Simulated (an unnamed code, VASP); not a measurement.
# SrCl2: VASP beside the unnamed code

```
CELL_PARAMETERS angstrom
0.00000 3.38734 3.38734
3.38734 0.00000 3.38734
3.38734 3.38734 0.00000
ATOMIC_POSITIONS crystal
Sr 0.00000 0.00000 0.00000
Cl 0.25000 0.25000 0.25000
Cl 0.75000 0.75000 0.75000
```

Alike in both runs: task single point; functional PBE; k mesh 6 × 6 × 6; occupations gaussian, width 0.02 eV; no spin polarisation.

|  | VASP | unnamed code |
| --- | --- | --- |
| version | VASP 6.6.1 | unnamed code |
| potentials or method | VASP PAW PBE potentials, release 64 (Sr_sv, Cl), cutoff 500 eV | scalar-relativistic, plane waves, PAW |
| valence electrons in the cell | 24 | 24 |

```csv
,VASP,unnamed code,unnamed code less VASP
gap on the k mesh at the Fermi level (eV),5.45,5.45,+0.004
least direct gap on the mesh (eV),5.45,5.45,+0.004
pressure (GPa),5.2,5.0,-0.12
```

The functional is the same, so the differences come from potentials, cutoffs and numerics.
